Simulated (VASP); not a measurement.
A run of VASP 6.6.1:

File INCAR:

```
SYSTEM = MgI2
PREC = Accurate
ENCUT = 600
EDIFF = 1E-6
ISMEAR = 0
SIGMA = 0.01
LREAL = .False.
LASPH = .True.
NELM = 120
ALGO = Normal
ISIF = 2
LWAVE = .False.
LCHARG = .False.
GGA = PE
NBANDS = 15
GGA_COMPAT = .False.
```

File KPOINTS:

```
regular mesh
0
Gamma
  12 12 4
  0 0 0
```

Contents of POSCAR:

```
MgI2
1.0
    4.1566377955      0.0000000000      0.0000000000
   -2.0783188977      3.5997539252      0.0000000000
    0.0000000000      0.0000000000      6.8756120274
Mg I
1 2
Direct
    0.0000000000      0.0000000000      0.0000000000
    0.3333333333      0.6666666667      0.2425739793
    0.6666666667      0.3333333333      0.7574260207
```

Potentials or basis: VASP PAW PBE potentials, release 64 (Mg, I).

Run with:

```sh
$ cat potpaw_PBE.64/Mg/POTCAR potpaw_PBE.64/I/POTCAR > POTCAR
$ mpirun -np 1 vasp_std > vasp.out
```

Hardware: 1 thread of Intel(R) Xeon(R) Processor (Emerald Rapids) (shared host).

Q: Estimate the wall time of this run.

A: It took 120 s on 1 thread of Intel(R) Xeon(R) Processor (Emerald Rapids), with other jobs on the host, peak memory 0.34 GiB. Counts: scf iterations 12, k points 69.
